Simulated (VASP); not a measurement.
# TiC (Fm-3m) in VASP: further runs

Aim: see how the results for TiC move with the level of theory and the settings. Levels: LDA, revPBE, PBEsol. Tasks: elastic constants, density of states.

All numbers are computed with VASP 6.6.1; they aren't measurements. Logs are shortened: lines on timing, memory, paths and dates and some standing lists are left out, and cuts for length are marked.

## Step 1: The cell of the first run

It takes space group Fm-3m (No. 225, cubic). The conventional cell has a = 4.331 Å, b = 4.331 Å, c = 4.331 Å, α = 90.00°, β = 90.00°, γ = 90.00°. Ti (site symmetry m-3m) has 6 C at 2.17 Å within 2.9 Å. Within 2.9 Å of C (site symmetry m-3m) lie 6 Ti at 2.17 Å.

## Step 2: Elastic constants, LDA

Contents of INCAR:

```
PREC = Accurate ; ENCUT = 600
EDIFF = 1E-8 ; ISMEAR = -1
SIGMA = 0.05 ; LREAL = F
LASPH = T ; NELM = 80
ALGO = Normal ; ISIF = 3
LWAVE = F ; LCHARG = F
IBRION = 6 ; NFREE = 2
POTIM = 0.015 ; NSW = 1
```

Contents of KPOINTS:

```
regular mesh
0
Gamma
  8 8 8
```

Contents of POSCAR:

```
TiC
1.0
    0.0000000000      2.1657188437      2.1657188437
    2.1657188437      0.0000000000      2.1657188437
    2.1657188437      2.1657188437      0.0000000000
Ti C
1 1
Direct
    0.0000000000      0.0000000000      0.0000000000
    0.5000000000      0.5000000000      0.5000000000
```

Potentials or basis: VASP PAW LDA potentials, release 64 (Ti_sv, C).

Command:

```
$ cat potpaw_LDA.64/Ti_sv/POTCAR potpaw_LDA.64/C/POTCAR > POTCAR
$ mpirun -np 1 vasp_std > vasp.out
```

OUTCAR:

```text
PREC = Accurate
   ENCUT = 600
   EDIFF = 1E-8
   ISMEAR = -1
   LREAL = F
   LASPH = T
   NELM = 80
   ISIF = 3
   IBRION = 6
   NFREE = 2
   POTIM = 0.015
   NSW = 1

 ion  position               nearest neighbor table
   1  0.000  0.000  0.000-   2 2.17   2 2.17   2 2.17   2 2.17   2 2.17   2 2.17
   2  0.500  0.500  0.500-   1 2.17   1 2.17   1 2.17   1 2.17   1 2.17   1 2.17

  LATTYP: Found a face centered cubic cell.
 ALAT       =     4.3314376874

  Lattice vectors:

 A1 = (   0.0000000000,   2.1657188437,   2.1657188437)
 A2 = (   2.1657188437,   0.0000000000,   2.1657188437)
 A3 = (   2.1657188437,   2.1657188437,   0.0000000000)

Analysis of symmetry for initial positions (statically):
=====================================================================
 Subroutine PRICEL returns:
 Original cell was already a primitive cell.

 Routine SETGRP: Setting up the symmetry group for a
 face centered cubic supercell.

 Subroutine GETGRP returns: Found 48 space group operations
[... 9 lines left out ...]

 Routine SETGRP: Setting up the symmetry group for a
 face centered cubic supercell.

 Subroutine GETGRP returns: Found 48 space group operations
[... 11 lines left out ...]
                                     Primitive cell

  volume of cell :      20.3159

  direct lattice vectors                    reciprocal lattice vectors
     0.000000000  2.165718844  2.165718844    -0.230870227  0.230870227  0.230870227
     2.165718844  0.000000000  2.165718844     0.230870227 -0.230870227  0.230870227
     2.165718844  2.165718844  0.000000000     0.230870227  0.230870227 -0.230870227

  length of vectors
     3.062788961  3.062788961  3.062788961     0.399878962  0.399878962  0.399878962

  position of ions in fractional coordinates (direct lattice)
[... 8 lines left out ...]
----------------------------------------------------------------------------------------

 KPOINTS: regular mesh

Automatic generation of k-mesh.
 Grid dimensions read from file:
 generate k-points for:    8    8    8

 Generating k-lattice:

  Cartesian coordinates                     Fractional coordinates (reciprocal lattice)
    -0.028858778  0.028858778  0.028858778     0.125000000  0.000000000  0.000000000
     0.028858778 -0.028858778  0.028858778     0.000000000  0.125000000  0.000000000
     0.028858778  0.028858778 -0.028858778     0.000000000  0.000000000  0.125000000

  Length of vectors
     0.049984870  0.049984870  0.049984870

  Shift w.r.t. Gamma in fractional coordinates (k-lattice)
     0.000000000  0.000000000  0.000000000

 Subroutine IBZKPT returns following result:
 ===========================================

 Found     29 irreducible k-points:

 Following reciprocal coordinates:
            Coordinates               Weight
  0.000000  0.000000  0.000000      1.000000
  0.125000  0.000000  0.000000      8.000000
  0.250000  0.000000  0.000000      8.000000
  0.375000  0.000000  0.000000      8.000000
  0.500000  0.000000  0.000000      4.000000
  0.125000  0.125000  0.000000      6.000000
[... 16 lines left out ...]
  0.500000  0.250000  0.125000     48.000000
 -0.375000  0.250000  0.125000     24.000000
 [... further k-points ...]
   k-points           NKPTS =     29   k-points in BZ     NKDIM =     29   number of bands    NBANDS=     12
   number of dos      NEDOS =    301   number of ions     NIONS =      2
   total plane-waves  NPLWV =  13824
   dimension x,y,z NGX =    24 NGY =   24 NGZ =   24
   dimension x,y,z NGXF=    48 NGYF=   48 NGZF=   48
   ions per type =               1   1
   NGX,Y,Z   is equivalent  to a cutoff of  13.03, 13.03, 13.03 a.u.
   NGXF,Y,Z  is equivalent  to a cutoff of  26.05, 26.05, 26.05 a.u.
 SYSTEM =  unknown system
[... 60 lines left out ...]

  FORCE on cell =-STRESS in cart. coord.  units (eV):
  Direction    XX          YY          ZZ          XY          YZ          ZX
  --------------------------------------------------------------------------------------
  -------------------------------------------------------------------------------------
  Total       -1.5252319     -1.5252319     -1.5252319      0.0000000      0.0000000     -0.0000000
  in kB     -120.2846596   -120.2846596   -120.2846596      0.0000000      0.0000000     -0.0000000
  external PRESSURE =    -120.2846596 kB  Pullay stress =       0.0000000 kB
[... 89 lines left out ...]
  FREE ENERGIE OF THE ION-ELECTRON SYSTEM (eV)
  ---------------------------------------------------
  free  energy   TOTEN  =       -20.5191375373 eV

  energy  without entropy=      -20.5166581386  energy(sigma->0) =      -20.51789784

[... ionic steps 4 to 14 ...]

--------------------------------------- Ionic step       15  -------------------------------------------

 number of electron      16.0000000 magnetization

------------------------ aborting loop because EDIFF is reached ----------------------------------------
[... 67 lines left out ...]
--------------------------------------- Ionic step       17  -------------------------------------------

 number of electron      16.0000000 magnetization

 Free energy of the ion-electron system (eV)
  ---------------------------------------------------
  ext. energy  EPLUGINS =         0.00000000
  ---------------------------------------------------
  free energy    TOTEN  =       -20.50223647 eV

  energy without entropy =      -20.49946079  energy(sigma->0) =      -20.50084863

 E-fermi :   9.1771     XC(G=0): -12.9762

 val. band max:        9.0053346621   @ k =   0.3750   0.3750   0.0000
 cond. band min:       9.1883633309   @ k =   0.1250   0.1250   0.0000
 fundamental gap:      0.1830286688
 Fermi energy:         9.1770671089

 k-point     1 :       0.0000    0.0000    0.0000
  band No.  band energies     occupation
      1     -46.6460      2.00000
      2     -23.0532      2.00000
      3     -23.0531      2.00000
      4     -23.0531      2.00000
      5      -2.9760      2.00000
      6       9.8532      0.00000
      7       9.8532      0.00000
      8       9.8612      0.00000
      9      10.9314      0.00000
     10      10.9314      0.00000
     11      10.9437      0.00000
     12      10.9999      0.00000
[... 331 lines left out ...]
 k-point    24 :      -0.3750    0.2500    0.1250
  band No.  band energies     occupation
      1     -46.5554      2.00000
      2     -23.4898      2.00000
      3     -23.2366      2.00000
      4     -23.1473      2.00000
      5       0.2308      2.00000
      6       4.4008      2.00000
      7       6.2531      2.00000
      8       6.7434      2.00000
      9      11.8046      0.00000
     10      11.9468      0.00000
     11      12.9850      0.00000
     12      15.6659      0.00000

 [... further k-points ...]
[... 5 lines left out ...]
  --------------------------------------------------------------------------------------
  -------------------------------------------------------------------------------------
  Total       -1.5167427     -1.5258070     -1.5258070      0.0000000      0.0000000      0.0000000
  in kB     -119.6151711   -120.3300121   -120.3300121      0.0000000      0.0000000      0.0000000
  external PRESSURE =    -120.0917317 kB  Pullay stress =       0.0000000 kB
[... 17 lines left out ...]
  FREE ENERGIE OF THE ION-ELECTRON SYSTEM (eV)
  ---------------------------------------------------
  free  energy   TOTEN  =       -20.5022364719 eV

  energy  without entropy=      -20.4994607916  energy(sigma->0) =      -20.50084863

 INTERNAL STRAIN TENSORS FROM STRAINED CELLS
 ============================================

 INTERNAL STRAIN TENSOR FOR ION    1 for displacements in x,y,z  (eV/Angst):
          X           Y           Z          XY          YZ          ZX
  --------------------------------------------------------------------------------
  x    -0.00000    -0.00000    -0.00000     0.00000     0.00000     0.00000
  y    -0.00000     0.00000    -0.00000     0.00000    -0.00000     0.00000
  z    -0.00000     0.00000     0.00000     0.00000     0.00000     0.00000

 INTERNAL STRAIN TENSORS FROM DISPLACED ATOMS
 ============================================

 INTERNAL STRAIN TENSOR FOR ION    1 for displacements in x,y,z  (eV/Angst):
          X           Y           Z          XY          YZ          ZX
  --------------------------------------------------------------------------------
  x     0.00000     0.00000     0.00000     0.00000     0.00000     0.00000
  y     0.00000     0.00000     0.00000     0.00000     0.00000     0.00000
  z     0.00000     0.00000     0.00000     0.00000     0.00000     0.00000

 INTERNAL STRAIN TENSOR FOR ION    2 for displacements in x,y,z  (eV/Angst):
          X           Y           Z          XY          YZ          ZX
  --------------------------------------------------------------------------------
  x     0.00000     0.00000     0.00000     0.00000     0.00000     0.00000
  y     0.00000     0.00000     0.00000     0.00000     0.00000     0.00000
  z     0.00000     0.00000     0.00000     0.00000     0.00000     0.00000

 Eigenvectors and eigenvalues of the dynamical matrix
 ----------------------------------------------------

   1 f  =   15.349811 THz    96.445710 2PiTHz  512.014596 cm-1    63.481691 meV
             X         Y         Z           dx          dy          dz
      0.000000  0.000000  0.000000     0.000000    0.000000   -0.447814
      2.165719  2.165719  2.165719     0.000000    0.000000    0.894127
[... 21 lines left out ...]
   6 f/i=    0.000195 THz     0.001228 2PiTHz    0.006518 cm-1     0.000808 meV
             X         Y         Z           dx          dy          dz
      0.000000  0.000000  0.000000    -0.575645    0.634179    0.256733
      2.165719  2.165719  2.165719    -0.288306    0.317622    0.128582

--------------------------------------------------------------------------------------------------------

 ELASTIC MODULI CONTR FROM IONIC RELAXATION (kBar)
 Direction    XX          YY          ZZ          XY          YZ          ZX
 --------------------------------------------------------------------------------
 XX           0.0000      0.0000      0.0000      0.0000      0.0000      0.0000
 YY           0.0000      0.0000      0.0000      0.0000      0.0000      0.0000
 ZZ           0.0000      0.0000      0.0000      0.0000      0.0000      0.0000
 XY           0.0000      0.0000      0.0000      0.0000      0.0000      0.0000
 YZ           0.0000      0.0000      0.0000      0.0000      0.0000      0.0000
 ZX           0.0000      0.0000      0.0000      0.0000      0.0000      0.0000
 --------------------------------------------------------------------------------

 TOTAL ELASTIC MODULI (kBar)
 Direction    XX          YY          ZZ          XY          YZ          ZX
 --------------------------------------------------------------------------------
 XX        4791.1691   1245.0562   1245.0562     -0.0000     -0.0000      0.0000
 YY        1245.0562   4791.1691   1245.0562      0.0000      0.0000      0.0000
 ZZ        1245.0562   1245.0562   4791.1691      0.0000      0.0000     -0.0000
 XY          -0.0000      0.0000      0.0000   1688.9530      0.0000      0.0000
 YZ          -0.0000      0.0000      0.0000      0.0000   1688.9530      0.0000
 ZX           0.0000      0.0000     -0.0000      0.0000      0.0000   1688.9530
 --------------------------------------------------------------------------------
```

Wall time 3 min (1 thread of Intel Xeon Platinum 8559C (Emerald Rapids), shared host); peak memory 0.21 GiB.

What came out:

```yaml
Elastic_constants_C11_C12_C44: 467, 112, 169 GPa
Voigt_bulk_modulus: 231 GPa
Highest_phonon_frequency_at_Γ_LO-TO_splitting_left_out: 512 cm⁻¹
```

Phonon frequencies in cm⁻¹ (negative: imaginary):
```csv
q point,frequencies
"(0.000, 0.000, 0.000)",0 0 0 512 512 512
```

Elastic tensor in Voigt notation (GPa, in the Cartesian axes of the cell as first typed):
```
467 112 112   0   0   0
112 467 112   0   0   0
112 112 467   0   0   0
  0   0   0 169   0   0
  0   0   0   0 169   0
  0   0   0   0   0 169
```

Clamped-ion elastic tensor (GPa):
```
467 112 112   0   0   0
112 467 112   0   0   0
112 112 467   0   0   0
  0   0   0 169   0   0
  0   0   0   0 169   0
  0   0   0   0   0 169
```

Pressure term: the cell is under a tension of 12.0 GPa (a pressure of −12.0 GPa), the mean of the first three numbers on OUTCAR's first "in kB" line. By the convention of its IBRION = 6 tables, VASP leaves the pressure out of the nine constants of the upper-left block (C11, C12, …, C33). The slopes of stress against strain, which give the moduli and decide stability, include it. So 12.0 GPa was taken from those nine, and the others, such as C44, are unchanged. That makes C11 467 GPa in place of 479, and the Voigt bulk modulus 231 GPa in place of 243. The table in the OUTCAR excerpt is as VASP printed it.

Caveat: the cell is under stress, which shifts elastic constants.

## Step 3: Density of states, revPBE

POSCAR is that of step 2.

Contents of INCAR.step1:

```
SYSTEM = TiC
  PREC = Accurate
  ENCUT = 520
  EDIFF = 1E-6
  ISMEAR = -5
  SIGMA = 0.05
  LREAL = .False.
  LASPH = .True.
  NELM = 100
  ALGO = Normal
  ISIF = 2
  LWAVE = .False.
  LCHARG = .True.
  LMAXMIX = 4
  GGA = RE
  NBANDS = 15
```

Contents of KPOINTS.step1:

```
regular mesh
0
Gamma
  11 11 11
  0 0 0
```

Contents of INCAR.step2:

```
SYSTEM = TiC
  PREC = Accurate
  ENCUT = 520
  EDIFF = 1E-6
  ISMEAR = -5
  SIGMA = 0.05
  LREAL = .False.
  LASPH = .True.
  NELM = 100
  ALGO = Normal
  ISIF = 2
  LWAVE = .False.
  LCHARG = .False.
  LMAXMIX = 4
  GGA = RE
  LORBIT = 10
  NEDOS = 2001
  ICHARG = 11
```

Contents of KPOINTS.step2:

```
regular mesh
0
Gamma
  17 17 17
  0 0 0
```

Potentials or basis: VASP PAW PBE potentials, release 64 (Ti_sv, C).

Command:

```
$ cat potpaw_PBE.64/Ti_sv/POTCAR potpaw_PBE.64/C/POTCAR > POTCAR
$ cp INCAR.step1 INCAR
$ cp KPOINTS.step1 KPOINTS
$ mpirun -np 1 vasp_std > vasp.out
$ cp INCAR.step2 INCAR
$ cp KPOINTS.step2 KPOINTS
$ mpirun -np 1 vasp_std > vasp.out
```

It took 21 s on 1 thread of Intel Xeon Platinum 8488C (Sapphire Rapids), shared host; peak memory 0.16 GiB.

It converged, with:

```
Valence electrons inside the program's atomic spheres : Ti 10.39; C 2.40
```

Levels at points of the mesh, in eV from the Fermi level:
```
           k point  band 6  band 7  band 8  band 9  band 10  band 11
(0.00, 0.00, 0.00)    0.68    0.68    0.68    1.65     1.65     1.66
```

Caveat: the PAW data sets were made with another functional, which shifts forces and pressure a little; tetrahedron occupations give inexact forces and stress in metals.

(Part 1 of 2 ends here.)
